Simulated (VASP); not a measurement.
Set up this calculation in VASP 6.6.1, as the native input.

```yaml
Task: single point
Functional: PBE
Potentials_or_basis: VASP PAW PBE potentials, release 64 (Si, C)
Cutoff: 600 eV
k_mesh: 4 × 4 × 4
Occupations: gaussian, width 0.2 eV
Spin: no spin polarisation
Dipole_correction: no
Further_INCAR_settings: ALGO = Normal; EDIFF = 1e-06; NBANDS = 23
```

The structure of Si4C3 lies in POSCAR:

```
Si4C3
1.0
    0.0000000000      3.7167117484      3.7167117484
    3.7167117484      0.0000000000      3.7167117484
    3.7167117484      3.7167117484      0.0000000000
Si C
4 3
Direct
    0.1400989374      0.1400989374      0.1400989374
    0.1400989374      0.1400989374      0.5797031877
    0.1400989374      0.5797031877      0.1400989374
    0.5797031877      0.1400989374      0.1400989374
    0.0000000000      0.0000000000      0.0000000000
    0.7500000000      0.7500000000      0.7500000000
    0.5000000000      0.5000000000      0.5000000000
```

The cell was generated, and may not be a known phase.

The input as run:

INCAR

```
PREC     = Accurate       # precision mode
ENCUT    = 600            # plane-wave cutoff, eV
EDIFF    = 1E-6           # SCF threshold, eV
ISMEAR   = 0              # smearing method
SIGMA    = 0.2            # smearing width, eV
LREAL    = False          # projectors in reciprocal space
LASPH    = True           # aspherical terms in the spheres
NELM     = 120            # most SCF steps
ALGO     = Normal         # electronic algorithm
ISIF     = 2              # what is computed and relaxed
LWAVE    = False          # write WAVECAR
LCHARG   = False          # write CHGCAR
GGA      = PE             # functional
NBANDS   = 23             # bands
GGA_COMPAT= False
```

KPOINTS

```
Automatic mesh
0
Gamma
  4 4 4
```

Potentials or basis: VASP PAW PBE potentials, release 64 (Si, C).

Command:

```sh
$ cat potpaw_PBE.64/Si/POTCAR potpaw_PBE.64/C/POTCAR > POTCAR
$ mpirun -np 1 vasp_std > vasp.out
```

It gave:

```yaml
Pressure: -0.1 GPa
Largest_force: 0.029 eV/Å
Band_gap_on_the_k_mesh: zero (bands 14 and 15 overlap by 1.74 eV)
```

Caveat: the k points lie up to 0.37 Å⁻¹ apart, too coarse for converged energies and pressures of a metal.

Run time: 32 s on 1 thread of Intel Xeon 8481C, with other jobs on the host, peak memory 0.25 GiB.
